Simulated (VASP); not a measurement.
# HfSi (zincblende type): electric field gradients with PBE

Crystal: HfSi (zincblende type).

```
Hf Si
1.0
     0.00000    2.98796    2.98796
     2.98796    0.00000    2.98796
     2.98796    2.98796    0.00000
Hf Si
1 1
Direct
  0.00000 0.00000 0.00000
  0.25000 0.25000 0.25000
```

```
Program                : VASP 6.6.1
Task                   : electric field gradients
Functional             : PBE
Potentials or basis    : VASP PAW PBE potentials, release 64 (Hf_pv, Si)
Cutoff                 : 400 eV
k mesh                 : 12 × 12 × 12
Occupations            : fermi-dirac, width 0.05 eV
Spin                   : no spin polarisation
Dipole correction      : no
Further INCAR settings : ALGO = Normal; EDIFF = 1e-08; NBANDS = 14
```

```yaml
Pressure: 2.7 GPa
Band_gap_on_the_k_mesh: 0.02 eV
Largest_electric_field_gradient_by_atom: under 0.05 V/Å² on every atom
```

Levels at points of the mesh, in eV from the valence-band top:
```
           k point  band 5  band 6  band 7  band 8  band 9  band 10
(0.00, 0.00, 0.00)   -1.32   -1.32   -1.32    1.71    1.71     4.23
(0.50, 0.00, 0.00)   -2.82   -0.96   -0.96    1.92    2.22     2.22
(0.50, 0.50, 0.00)   -3.25    0.00    0.00    0.02    1.54     2.85
```

It took 39 s on 1 thread of Intel Xeon 8481C, on a shared host, peak memory 0.18 GiB.

Caveat: spin-orbit coupling is left out, which moves the levels of the heavy elements. A k mesh can miss the band edges.
